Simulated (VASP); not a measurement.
## Hf: single point with LDA

The system is Hf.

```
Hf
1.0
     3.12093    0.00000    0.00000
    -1.56046    2.70280    0.00000
     0.00000    0.00000    4.93869
Hf
2
Direct
  0.33333 0.66667 0.25000
  0.66667 0.33333 0.75000
```

* Program: VASP 6.6.1
* Task: single point
* Functional: LDA
* Potentials or basis: VASP PAW LDA potentials, release 64 (Hf_pv)
* Cutoff: 500 eV
* k mesh: 15 × 15 × 8
* Occupations: gaussian, width 0.1 eV
* Spin: no spin polarisation
* Dipole correction: no
* Further INCAR settings: ALGO = Normal; EDIFF = 1e-06; NBANDS = 17

- Pressure: 0.1 GPa
- Band gap on the k mesh: zero (bands 10 and 11 overlap by 1.54 eV)

Levels at points of the mesh, in eV from the Fermi level:
```csv
k point,band 6,band 7,band 8,band 9,band 10,band 11,band 12,band 13,band 14,band 15
"(0.00, 0.00, 0.00)",-29.81,-7.57,-3.95,1.06,1.11,1.11,1.41,2.00,2.00,2.68
"(0.00, 0.00, 0.50)",-29.89,-5.45,-5.45,0.10,0.10,0.99,0.99,0.99,0.99,5.05
```

Wall time 59 s on 1 thread of Intel Xeon 8481C (shared host), peak memory 0.19 GiB.

Caveat: spin-orbit coupling is left out, which moves the levels of the heavy elements.
